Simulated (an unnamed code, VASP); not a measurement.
Sn2GeP2 in VASP and in the unnamed code

```xyz
5
Lattice="-2.2996 2.2996 5.3148 2.2996 -2.2996 5.3148 2.2996 2.2996 -5.3148" Properties=species:S:1:pos:R:3 pbc="T T T"
Sn    2.2996    0.0000    2.6574
Sn    0.0000    2.2996    2.6574
Ge    0.0000    0.0000    0.0000
P     0.0000    0.0000    6.7450
P     0.0000    0.0000    3.8846
```

Change from the starting cell: species swapped into the CeSi2Ru2 type (I4/mmm, No. 139).

Alike in both runs: task relaxation of cell and atoms; functional PBE; k mesh 6 × 6 × 6; occupations gaussian, width 0.1 eV; no spin polarisation.

|  | VASP | unnamed code |
| --- | --- | --- |
| version | VASP 6.6.1 | unnamed code |
| potentials or method | VASP PAW PBE potentials, release 64 (Sn_d, Ge_d, P) | scalar-relativistic, plane waves, PAW |
| plane-wave cutoff (eV) | 600 | 420 |
| valence electrons in the cell | 52 | 52 |

```csv
,VASP,unnamed code,unnamed code less VASP
"gap on the k mesh at the Fermi level, each at its own relaxed structure (eV)",none,none,-
relaxed volume (Å³/atom),22.16,22.15,-0.011
relaxed length of the cell vector where the two differ most in proportion (Å),5.413,5.411,-0.0019
```

A gap of «none» marks a metal or a gap that the smearing closes.

Run times:

- unnamed code: 79 s of wall time on 1 thread of an Arm Neoverse V2, started by `dft run input.yaml --threads 1 --pin off --max-ram 2560MiB --backend cpu --events-out ev --progress --plain --runs-dir out`.

Each time is that of a single run on a shared host, so it is rough. The unnamed code's time covers its whole relaxation, of 12 steps. The unnamed code was a development build. These times show the scale of the cost.
